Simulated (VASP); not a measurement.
Wanted: the native input for a VASP 6.6.1 run.

- Task: relaxation of cell and atoms
- Functional: PBE
- Potentials or basis: VASP PAW PBE potentials, release 64 (Li_sv, Mg_sv, H)
- Cutoff: 750 eV
- k mesh: 6 × 6 × 4
- Occupations: gaussian, width 0.1 eV
- Spin: no spin polarisation
- Dipole correction: no
- Mended: yes
- Further INCAR settings: ALGO = Normal; EDIFF = 1e-07; IBRION = 2; EDIFFG = -0.04; NSW = 90; ISIF = 3

The structure of Li2MgH lies in POSCAR:

```
Li2MgH
1.0
    3.5709396000      0.0000000000      0.0000000000
   -1.7854698000      3.0925244100      0.0000000000
    0.0000000000      0.0000000000      6.3152549800
Li Mg H
2 1 1
Direct
    0.0000000000      0.0000000000      0.0000000000
    0.3333333300      0.6666666700      0.6214221800
    0.0000000000      0.0000000000      0.3964632800
    0.3333333300      0.6666666700      0.9253773600
```

One way to write it, as run:

INCAR

```
ALGO = Normal
EDIFF = 1E-7
EDIFFG = -0.04
ENCUT = 750
GGA = PE
GGA_COMPAT = F
IBRION = 2
ISIF = 3
ISMEAR = 0
LASPH = T
LCHARG = F
LREAL = F
LWAVE = F
NELM = 120
NELMIN = 4
NSW = 90
PREC = Accurate
SIGMA = 0.1
```

KPOINTS

```
k-points
0
Gamma
  6 6 4
```

Potentials or basis: VASP PAW PBE potentials, release 64 (Li_sv, Mg_sv, H).

The run is started by

```bash
$ cat potpaw_PBE.64/Li_sv/POTCAR potpaw_PBE.64/Mg_sv/POTCAR potpaw_PBE.64/H/POTCAR > POTCAR
$ mpirun -np 1 vasp_std > vasp.out
```

Results of the run:

```
Relaxed volume                        : 16.07 Å³/atom
Relaxed cell                          : a = 3.056 Å, b = 3.056 Å, c = 7.952 Å, α = 90.00°, β = 90.00°, γ = 120.00°
Space group after relaxing (to 0.1 Å) : P3m1 (No. 156)
Energy gained by relaxing             : 381.1 meV/atom
Ionic steps                           : 15
Pressure after relaxing               : 0.0 GPa
Largest force after relaxing          : 0.029 eV/Å
Band gap on the k mesh                : zero (an odd number of electrons rules out a gap without spin polarisation)
```

Caveat: a cell axis changed by over 15 % at a fixed basis, so the end point is rough.

Wall time 2.6 min on 1 thread of Intel(R) Xeon(R) 6975P-C (Granite Rapids), with other jobs on the host, peak memory 0.25 GiB.
